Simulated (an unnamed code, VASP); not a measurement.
**WS2: VASP beside the unnamed code**

```xyz
3
Lattice="1.6260 0.9387 5.7497 -1.6260 0.9387 5.7497 0.0000 -1.8775 5.7497" Properties=species:S:1:pos:R:3 pbc="T T T"
W     0.0000    0.0000   17.2377
S     0.0000    0.0000   12.9847
S     0.0000    0.0000    9.9902
```

Alike in both runs: task single point; functional PBE; dispersion D3(BJ); k mesh 12 × 12 × 12; occupations gaussian, width 0.05 eV; no spin polarisation.

```csv
,VASP,unnamed code
version,VASP 6.6.1,unnamed code
potentials or method,"VASP PAW PBE potentials, release 64 (W_sv, S)","scalar-relativistic, plane waves, PAW"
plane-wave cutoff (eV),520,420
valence electrons in the cell,26,26
```

|  | VASP | unnamed code | unnamed code less VASP |
| --- | --- | --- | --- |
| gap on the k mesh at the Fermi level (eV) | 0.20 | 0.18 | -0.024 |
| least direct gap on the mesh (eV) | 1.44 | 1.44 | -0.002 |
| pressure (GPa) | -0.7 | -0.7 | +0.06 |
| traceless stress, the component that is largest in VASP (GPa) | 9.41 | 9.40 | -0.013 |
| rms of the force components (eV/Å) | 0.376 | 0.376 | +0.0001 |

Atom by atom the forces differ by 0.000 eV/Å (rms over components).

Spin-orbit coupling is off throughout.

Cost of the runs:

|  | VASP | unnamed code |
| --- | --- | --- |
| wall time | not given | 19 s |
| run on | 1 core | 1 thread |
| processor | AMD EPYC 9R45 (Zen 5) | Arm Neoverse V1 |
| launch command | `mpirun -np 1 vasp_std > vasp.out` | `dft run input.yaml --threads 1 --pin off --max-ram 2048MiB --backend cpu --events-out ev --progress --plain --runs-dir out` |

Each run was timed once on a shared host, so it is rough. A time includes anything else that the run computed. The unnamed code was a development build.
